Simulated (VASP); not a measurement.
GaAs, 2 atoms in the cell. Symmetry: F-43m, No. 216, cubic system. The conventional cell has a = 5.745 Å, b = 5.745 Å, c = 5.745 Å, α = 90.00°, β = 90.00°, γ = 90.00°. Within 3.3 Å of Ga (site symmetry -43m) lie 4 As at 2.49 Å. Within 3.3 Å of As (site symmetry -43m) lie 4 Ga at 2.49 Å. 

```yaml
Program: VASP 6.6.1
Task: single point
Functional: PBE
Potentials_or_basis: VASP PAW PBE potentials, release 64 (Ga_d, As)
Cutoff: 500 eV
k_mesh: 6 × 6 × 6
Occupations: gaussian, width 0.02 eV
Spin: no spin polarisation
Dipole_correction: no
Further_INCAR_settings: ALGO = Normal; EDIFF = 1e-06; NBANDS = 16
```

Potentials or basis: VASP PAW PBE potentials, release 64 (Ga_d, As).

Run with:

```console
$ cat potpaw_PBE.64/Ga_d/POTCAR potpaw_PBE.64/As/POTCAR > POTCAR
$ mpirun -np 1 vasp_std > vasp.out
```

Hardware: 1 thread of AMD EPYC 7R13 Processor (Zen 3), on a shared host.

Task: Estimate the wall time of this run.

Result: Wall time 9.6 s on 1 thread of AMD EPYC 7R13 Processor (Zen 3), with other jobs on the host, peak memory 0.14 GiB. Counts: scf iterations 12, k points 16.
